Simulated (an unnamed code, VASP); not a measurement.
Two plane-wave programs on LiSb2Rh

```
Rh Li Sb
1.0
     3.85108    0.00000    0.00000
    -1.92554    3.33514    0.00000
    -1.92554    1.11171    6.07842
Rh Li Sb
1 1 2
Direct
  0.00000 0.00000 0.00000
  0.50000 0.50000 0.50000
  0.25000 0.75000 0.75000
  0.75000 0.25000 0.25000
```

Alike in both runs: task single point; functional HSE06; k mesh 3 × 3 × 3; no spin polarisation.

|  | VASP | unnamed code |
| --- | --- | --- |
| version | VASP 6.6.1 | unnamed code |
| potentials or method | VASP PAW PBE potentials, release 64 (Rh_pv, Li_sv, Sb) | PAW plane waves |
| plane-wave cutoff (eV) | 650 | 420 |
| occupations | fermi-dirac, width 0.1 eV | fermi-dirac |
| valence electrons in the cell | 28 | 50 |

VASP gave:

```
pressure (GPa)                                                : 0.0
traceless stress, the component that is largest in VASP (GPa) : 3.88
rms of the force components (eV/Å)                            : 0.442
```

What did the unnamed code give for the same quantities?

Pressure (GPa): 1.0; traceless stress, the component that is largest in VASP (GPa): 3.74; rms of the force components (eV/Å): 0.425.

Atom by atom the forces differ by 0.018 eV/Å (rms over components). VASP's potentials hold 28 valence electrons a cell and the unnamed code's 50, so a difference there can come from the potentials and not from the codes. The unnamed code's warnings: filled band counts differ across k points, stress exchange threshold loose, stress scf threshold loose, structure snapped to symmetry.

The k mesh is coarse, so the values compare programs but aren't converged. Neither program's run includes spin-orbit coupling.
